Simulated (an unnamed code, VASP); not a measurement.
## One calculation of ScB2Sb3, two programs

```xyz
6
Lattice="3.3682 0.0000 0.0000 0.0000 3.3682 0.0000 0.0000 0.0000 10.3512" Properties=species:S:1:pos:R:3 pbc="T T T"
Sc    1.6841    1.6841    1.2854
B     0.0000    0.0000   10.0490
B     1.6841    1.6841    6.6264
Sb    0.0000    0.0000    6.1294
Sb    0.0000    0.0000    3.2148
Sb    1.6841    1.6841    8.9243
```

Change from the starting cell: species swapped into the Zr3TiCu2 type (P4mm, No. 99).

Alike in both runs: functional PBE; k mesh 12 × 12 × 4; occupations gaussian, width 0.1 eV; no spin polarisation.

The unnamed code relaxed the structure, and its values are those at the end. VASP's run is a single point on that final structure, the one shown.

```csv
,VASP,unnamed code
version,VASP 6.6.1,unnamed code
potentials or method,"VASP PAW PBE potentials, release 64 (Sc_sv, B, Sb)","scalar-relativistic, plane waves, PAW"
plane-wave cutoff (eV),520,420
valence electrons in the cell,32,62
```

|  | VASP | unnamed code | unnamed code less VASP |
| --- | --- | --- | --- |
| gap on the k mesh at the Fermi level (eV) | none | none | - |
| pressure (GPa) | 0.1 | 0.0 | -0.10 |
| rms of the force components (eV/Å) | 0.012 | 0.002 | -0.0106 |

A gap of «none» marks a metal or a gap that the smearing closes. VASP's potentials hold 32 valence electrons a cell and the unnamed code's 62, so a difference there can come from the potentials and not from the codes.

Spin-orbit coupling is off throughout.

How long it took:

- unnamed code: 204 s of wall time on 1 thread of an Intel Xeon at 2.7 GHz, started by `dft run input.yaml --threads 1 --pin off --max-ram 2560MiB --backend cpu --events-out ev --progress --plain --runs-dir out`.

Each run was timed once on a host shared with other jobs, which can slow it. The unnamed code's time covers its whole relaxation, of 6 steps. The unnamed code was a development build.
